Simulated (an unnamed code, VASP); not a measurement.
# Two plane-wave programs on Ca5SnN

File INCAR:

```
PREC = Accurate
ENCUT = 600
EDIFF = 1E-7
ISMEAR = 0
SIGMA = 0.2
LREAL = F
LASPH = T
NELM = 120
ALGO = Normal
ISIF = 3
LWAVE = F
LCHARG = F
GGA = PE
IBRION = 2
NSW = 36
EDIFFG = -0.08
GGA_COMPAT = F
NELMIN = 4
```

The input KPOINTS:

```
regular mesh
0
Gamma
  4 4 3
```

POSCAR

```
Ca5SnN
1.0
    4.4618195400      0.0000000000      0.0000000000
    0.0000000000      4.4618195400      0.0000000000
    0.0000000000      0.0000000000      7.1063450400
Ca Sn N
5 1 1
Direct
    0.0000000000      0.5000000000      0.3035183000
    0.0000000000      0.5000000000      0.6964817000
    0.5000000000      0.0000000000      0.3035183000
    0.5000000000      0.0000000000      0.6964817000
    0.5000000000      0.5000000000      0.0000000000
    0.0000000000      0.0000000000      0.5000000000
    0.0000000000      0.0000000000      0.0000000000
```

Input for the unnamed code:

```yaml
crystal:
  lattice:
    - [4.46181954, 0.0, 0.0]
    - [0.0, 4.46181954, 0.0]
    - [0.0, 0.0, 7.10634504]
  atoms:
    - { symbol: Ca, position: [0.0, 0.5, 0.3035183] }
    - { symbol: Ca, position: [0.0, 0.5, 0.6964817] }
    - { symbol: Ca, position: [0.5, 0.0, 0.3035183] }
    - { symbol: Ca, position: [0.5, 0.0, 0.6964817] }
    - { symbol: Ca, position: [0.5, 0.5, 0.0] }
    - { symbol: Sn, position: [0.0, 0.0, 0.5] }
    - { symbol: "N", position: [0.0, 0.0, 0.0] }
basis:
  ecutwfc: 420
kpoints:
  mp_grid: { grid: [4, 4, 3] }
hamiltonian:
  xc: pbe
scf:
  occupations: { method: gaussian, width: 0.2 }
  lower_state_search: "off"
output:
  forces: true
  stress: true
  eigenvalues: true
relax:
  adjacent_minimum: "off"
  f_tol: 0.08
  max_steps: 16
  cell: { stress_tol: 0.8 }
```

Change from the starting cell: species swapped into the HfGa5Co type (P4/mmm, No. 123).

Alike in both runs: task relaxation of cell and atoms; functional PBE; k mesh 4 × 4 × 3; occupations gaussian, width 0.2 eV; no spin polarisation.

|  | VASP | unnamed code |
| --- | --- | --- |
| version | VASP 6.6.1 | unnamed code |
| potentials or method | VASP PAW PBE potentials, release 64 (Ca_sv, Sn_d, N) | scalar-relativistic, plane waves, PAW |
| plane-wave cutoff (eV) | 600 | 420 |
| valence electrons in the cell | 69 | 69 |

The unnamed code gave:

```
gap on the k mesh at the Fermi level, each at its own relaxed structure (eV)  : none
relaxed volume (Å³/atom)                                                      : 29.92
relaxed length of the cell vector where the two differ most in proportion (Å) : 8.906
```

Q: Estimate VASP's values.

A: gap on the k mesh at the Fermi level, each at its own relaxed structure (eV): none; relaxed volume (Å³/atom): 30.20; relaxed length of the cell vector where the two differ most in proportion (Å): 8.989.

A gap of «none» marks a metal or a gap that the smearing closes.

Noted on VASP's run: the volume moved by over 15 %.

Cost of the runs:

- unnamed code: 52 s of wall time on 1 thread of an Intel Xeon at 2.7 GHz, started by `dft run input.yaml --threads 1 --pin off --max-ram 2560MiB --backend cpu --events-out ev --progress --plain --runs-dir out`.

Each time is that of a single run on a host shared with other jobs, which can slow it. The unnamed code's time covers its whole relaxation, of 9 steps. The unnamed code was a development build. These times show the scale of the cost.
